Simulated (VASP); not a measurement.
# SiC2 in VASP: single point with PBE

Aim: the single point of SiC2 with PBE.

All numbers are computed with VASP 6.6.1; they aren't measurements. Logs are shortened: lines on timing, memory, paths and dates and some standing lists are left out, and cuts for length are marked.

### Step 1. The cell of the first run

The typed cell holds 3 atoms: a = 4.074 Å, b = 4.074 Å, c = 4.074 Å, α = 139.23°, β = 122.48°, γ = 72.88°.

The cell was generated, and may not be a known phase.

### Step 2. Single point, PBE

Input file INCAR:

```
SYSTEM = SiC2
PREC = Accurate
ENCUT = 600
EDIFF = 1E-6
ISMEAR = 0
SIGMA = 0.1
LREAL = .FALSE.
LASPH = .TRUE.
NELM = 120
ALGO = Normal
ISIF = 2
LWAVE = .FALSE.
LCHARG = .TRUE.
GGA = PE
LELF = .TRUE.
LVHAR = .TRUE.
NBANDS = 13
GGA_COMPAT = .FALSE.
```

Input file KPOINTS:

```
regular mesh
0
G
  8 8 8
  0 0 0
```

Input file POSCAR:

```
SiC2
1.0
   -1.4193064010      1.9601624053      3.2775885153
    1.4193064010     -1.9601624053      3.2775885153
    1.4193064010      1.9601624053     -3.2775885153
Si C
1 2
Direct
    0.5184975136      0.5184975136      0.0000000000
    0.8480886069      0.0185150607      0.8295735462
    0.1889415145      0.0185150607      0.1704264538
```

Potentials or basis: VASP PAW PBE potentials, release 64 (Si, C).

Run with:

```sh
> cat potpaw_PBE.64/Si/POTCAR potpaw_PBE.64/C/POTCAR > POTCAR
> mpirun -np 1 vasp_std > vasp.out
```

OUTCAR:

```text
SYSTEM = SiC2
   PREC = Accurate
   ENCUT = 600
   EDIFF = 1E-6
   ISMEAR = 0
   LREAL = .FALSE.
   LASPH = .TRUE.
   NELM = 120
   ISIF = 2
   GGA = PE

 ion  position               nearest neighbor table
   1  0.518  0.518  0.000-   3 1.92   3 1.92   2 1.92   2 1.92
   2  0.848  0.019  0.830-   3 1.34   1 1.92   1 1.92
   3  0.189  0.019  0.170-   2 1.34   1 1.92   1 1.92

  LATTYP: Found a body centered orthorhombic cell.
 ALAT       =     2.8386128020
 B/A-ratio  =     1.3810706440
 C/A-ratio  =     2.3092888984

  Lattice vectors:

 A1 = (  -1.4193064010,   1.9601624053,   3.2775885153)
 A2 = (   1.4193064010,  -1.9601624053,   3.2775885153)
 A3 = (   1.4193064010,   1.9601624053,  -3.2775885153)

Analysis of symmetry for initial positions (statically):
=====================================================================
 Subroutine PRICEL returns:
 Original cell was already a primitive cell.

 Routine SETGRP: Setting up the symmetry group for a
 body centered orthorhombic supercell.

 Subroutine GETGRP returns: Found  4 space group operations
 (whereof  4 operations were pure point group operations)
 out of a pool of  8 trial point group operations.

The static configuration has the point symmetry C_2v.

Analysis of symmetry for dynamics (positions and initial velocities):
=====================================================================
 Subroutine PRICEL returns:
 Original cell was already a primitive cell.

 Routine SETGRP: Setting up the symmetry group for a
 body centered orthorhombic supercell.

 Subroutine GETGRP returns: Found  4 space group operations
 (whereof  4 operations were pure point group operations)
 out of a pool of  8 trial point group operations.

The dynamic configuration has the point symmetry C_2v.

 Subroutine INISYM returns: Found  4 space group operations
 (whereof  4 operations are pure point group operations),
 and found     1 'primitive' translations

----------------------------------------------------------------------------------------

                                     Primitive cell

  volume of cell :      36.4739

  direct lattice vectors                    reciprocal lattice vectors
    -1.419306401  1.960162405  3.277588515     0.000000000  0.255080905  0.152551181
     1.419306401 -1.960162405  3.277588515     0.352284750  0.000000000  0.152551181
     1.419306401  1.960162405 -3.277588515     0.352284750  0.255080905  0.000000000

  length of vectors
     4.074218182  4.074218182  4.074218182     0.297217313  0.383896350  0.434937711

  position of ions in fractional coordinates (direct lattice)
     0.518497514  0.518497514  0.000000000
     0.848088607  0.018515061  0.829573546
     0.188941515  0.018515061  0.170426454

  ion indices of the primitive-cell ions
   primitive index   ion index
                 1           1
                 2           2
                 3           3

----------------------------------------------------------------------------------------

 KPOINTS: regular mesh

Automatic generation of k-mesh.
 Grid dimensions read from file:
 generate k-points for:    8    8    8

 Generating k-lattice:

  Cartesian coordinates                     Fractional coordinates (reciprocal lattice)
     0.000000000  0.031885113  0.019068898     0.125000000 -0.000000000  0.000000000
     0.044035594  0.000000000  0.019068898    -0.000000000  0.125000000  0.000000000
     0.044035594  0.031885113  0.000000000     0.000000000  0.000000000  0.125000000

  Length of vectors
     0.037152164  0.047987044  0.054367214

  Shift w.r.t. Gamma in fractional coordinates (k-lattice)
     0.000000000  0.000000000  0.000000000

 Subroutine IBZKPT returns following result:
 ===========================================

 Found     95 irreducible k-points:

 Following reciprocal coordinates:
            Coordinates               Weight
  0.000000  0.000000  0.000000      1.000000
  0.125000  0.000000  0.000000      4.000000
  0.250000  0.000000  0.000000      4.000000
  0.375000  0.000000  0.000000      4.000000
  0.500000  0.000000  0.000000      2.000000
  0.000000  0.125000  0.000000      4.000000
[... 16 lines left out ...]
  0.125000  0.375000  0.000000      8.000000
  0.250000  0.375000  0.000000      8.000000
 [... further k-points ...]
   k-points           NKPTS =     95   k-points in BZ     NKDIM =     95   number of bands    NBANDS=     13
   number of dos      NEDOS =    301   number of ions     NIONS =      3
   total plane-waves  NPLWV =  46656
   dimension x,y,z NGX =    36 NGY =   36 NGZ =   36
   dimension x,y,z NGXF=    72 NGYF=   72 NGZF=   72
   ions per type =               1   2
   NGX,Y,Z   is equivalent  to a cutoff of  14.69, 14.69, 14.69 a.u.
   NGXF,Y,Z  is equivalent  to a cutoff of  29.38, 29.38, 29.38 a.u.
 SYSTEM =  SiC2
   PREC   = accura    normal or accurate (medium, high low for compatibility)
   ISTART =      0    job   : 0-new  1-cont  2-samecut
   ICHARG =      2    charge: 1-file 2-atom 10-const
   ISPIN  =      1    spin polarized calculation?
   LNONCOLLINEAR =      F non collinear calculations
   LSORBIT =      F    spin-orbit coupling
   LASPH  =      T    aspherical Exc in radial PAW
   ENCUT  =  600.0 eV  44.10 Ry    6.64 a.u.   8.14  8.14  8.14*2*pi/ulx,y,z
   NELM   =    120;   NELMIN=  2; NELMDL= -5     # of ELM steps
   EDIFF  = 0.1E-05   stopping-criterion for ELM
   LREAL  =      F    real-space projection
   EDIFFG = 0.1E-04   stopping-criterion for IOM
   NSW    =      0    number of steps for IOM
   IBRION =     -1    ionic relax: 0-MD 1-quasi-New 2-CG
   NFREE  =      0    steps in history (QN), initial steepest desc. (CG)
   ISIF   =      2    stress and relaxation
   ISYM   =      2    0-nonsym 1-usesym 2-fastsym
   POTIM  = 0.5000    time-step for ionic-motion
   TEBEG  =    0.0;   TEEND  =   0.0 temperature during run
   PSTRESS=    0.0 pullay stress
   NELECT =      12.0000    total number of electrons
   NUPDOWN=      -1.0000    fix difference up-down
   EMIN   =  10.00;   EMAX   =-10.00  energy-range for DOS
   EFERMI =   0.00;   METHOD = LEGACY
   ISMEAR =     0;   SIGMA  =   0.10  broadening in eV -4-tet -1-fermi 0-gaus
   EFERMI_NEDOS =   21; number of points for ismear=-14 and -15
   IALGO  =     38    algorithm
   IMIX   =      4    mixing-type and parameters
     AMIX     =   0.40;   BMIX     =  1.00
     AMIX_MAG =   1.60;   BMIX_MAG =  1.00
  volume/ion in A,a.u.               =      12.16        82.05
  Fermi-wavevector in a.u.,A,eV,Ry     =   1.130163  2.135698 17.378288  1.277268
  Thomas-Fermi vector in A             =   2.266859
   LORBIT       =      0    0 simple, 1 ext, 2 COOP (PROOUT), +10 PAW based schemes
   GGA     = PE    functional components
   LHFCALC =     F    Hartree Fock is set to
   AEXX    =    0.0000 exact exchange contribution
   IVDW    =     0    specifies the selected vdW correction
   LEPSILON=     F    determine dielectric tensor
   LRPA    =     F    only Hartree local field effects (RPA)
 non-spin polarized calculation
 Gauss-broadening in eV      SIGMA  =   0.10
  energy-cutoff  :      600.00
  volume of cell :       36.47
 maximum number of plane-waves:      1236
 NGX is ok and might be reduce to    36

 number of electron      12.0000000 magnetization

 Free energy of the ion-electron system (eV)
  ---------------------------------------------------
  ext. energy  EPLUGINS =         0.00000000
  ---------------------------------------------------
  free energy    TOTEN  =       -21.45450509 eV

  energy without entropy =      -21.45252531  energy(sigma->0) =      -21.45351520

 E-fermi :   5.3592     XC(G=0): -10.0896

 val. band max:        5.1889695464   @ k =   0.3750   0.2500   0.1250
 cond. band min:       5.3596459074   @ k =   0.5000   0.2500   0.1250
 fundamental gap:      0.1706763610
 Fermi energy:         5.3591817881

 k-point     1 :       0.0000    0.0000    0.0000
  band No.  band energies     occupation
      1     -10.7676      2.00000
      2      -3.6961      2.00000
      3      -2.2118      2.00000
      4       1.9310      2.00000
      5       2.7787      2.00000
      6       6.7090      0.00000
      7       7.9777      0.00000
      8       8.0584      0.00000
      9       8.5332      0.00000
     10      13.0437      0.00000
     11      15.4377      0.00000
     12      15.5157      0.00000
     13      16.5555      0.00000

 k-point     2 :       0.1250    0.0000    0.0000
  band No.  band energies     occupation
      1     -10.6394      2.00000
      2      -4.6064      2.00000
      3      -1.2694      2.00000
      4       1.8590      2.00000
      5       2.8629      2.00000
      6       5.4479      0.20980
      7       8.1303      0.00000
      8       8.3401      0.00000
      9       9.5012      0.00000
     10      13.1907      0.00000
     11      14.8544      0.00000
     12      16.0783      0.00000
     13      16.6257      0.00000

 k-point     3 :       0.2500    0.0000    0.0000
  band No.  band energies     occupation
      1     -10.2697      2.00000
      2      -5.8932      2.00000
      3       0.0642      2.00000
      4       1.7331      2.00000
      5       3.0994      2.00000
      6       4.0892      2.00000
      7       7.2713      0.00000
      8       9.0854      0.00000
      9      11.3604      0.00000
     10      13.3950      0.00000
     11      14.3036      0.00000
     12      15.9548      0.00000
     13      17.6116      0.00000
[... 305 lines left out ...]
 k-point    23 :       0.1250    0.3750    0.0000
  band No.  band energies     occupation
      1      -8.9823      2.00000
      2      -3.7359      2.00000
      3      -2.3315      2.00000
      4       0.0039      2.00000
      5       1.7555      2.00000
      6       3.1285      2.00000
      7       6.9201      0.00000
      8       8.8496      0.00000
      9       8.9046      0.00000
     10      14.5735      0.00000
     11      15.1147      0.00000
     12      17.1203      0.00000
     13      18.2888      0.00000

 k-point    24 :       0.2500    0.3750    0.0000
  band No.  band energies     occupation
      1      -8.7024      2.00000
      2      -4.5288      2.00000
      3      -2.3145      2.00000
      4       0.9297      2.00000
      5       1.6525      2.00000
      6       2.2923      2.00000
      7       6.6534      0.00000
      8       8.9336      0.00000
      9      10.4857      0.00000
     10      13.8597      0.00000
     11      16.0237      0.00000
     12      16.8519      0.00000
     13      18.2940      0.00000

 [... further k-points ...]

------------------------ aborting loop because EDIFF is reached ----------------------------------------

  FORCE on cell =-STRESS in cart. coord.  units (eV):
  Direction    XX          YY          ZZ          XY          YZ          ZX
  --------------------------------------------------------------------------------------
  -------------------------------------------------------------------------------------
  Total       -0.0378330     -0.0039968      0.0161221      0.0000000      0.0000000      0.0000000
  in kB       -1.6618770     -0.1755673      0.7081892      0.0000000      0.0000000      0.0000000
  external PRESSURE =      -0.3764184 kB  Pullay stress =       0.0000000 kB

 VOLUME and BASIS-vectors are now :
 -----------------------------------------------------------------------------
  energy-cutoff  :      600.00
  volume of cell :       36.47
      direct lattice vectors                 reciprocal lattice vectors
    -1.419306401  1.960162405  3.277588515     0.000000000  0.255080905  0.152551181
     1.419306401 -1.960162405  3.277588515     0.352284750  0.000000000  0.152551181
     1.419306401  1.960162405 -3.277588515     0.352284750  0.255080905  0.000000000

 POSITION                                       TOTAL-FORCE (eV/Angst)
 -----------------------------------------------------------------------------------
      0.00000      0.00000      3.39884        -0.000000     -0.000000      0.000625
      0.00000      3.25220      0.12137         0.000000     -0.051817     -0.000312
     -0.00000      0.66813      0.12137        -0.000000      0.051817     -0.000312
 -----------------------------------------------------------------------------------
    total drift:                                0.000000      0.000000      0.000024

  FREE ENERGIE OF THE ION-ELECTRON SYSTEM (eV)
  ---------------------------------------------------
  free  energy   TOTEN  =       -21.4545050891 eV

  energy  without entropy=      -21.4525253057  energy(sigma->0) =      -21.45351520
```

It took 47 s on 1 thread of Intel Xeon 8481C, shared host; peak memory 0.21 GiB.

What came out:

- Free energy: -21.4545 eV
- Pressure: 0.0 GPa
- Largest force: 0.052 eV/Å
- Band gap on the k mesh: zero (bands 6 and 7 overlap by 4.79 eV)

Forces in eV/Å, atoms in the order of the input:
```
Si   0.000  0.000  0.001
C    0.000 -0.052  0.000
C    0.000  0.052  0.000
```

The gap in the log of VASP goes by the Fermi energy; the results here count the filled bands.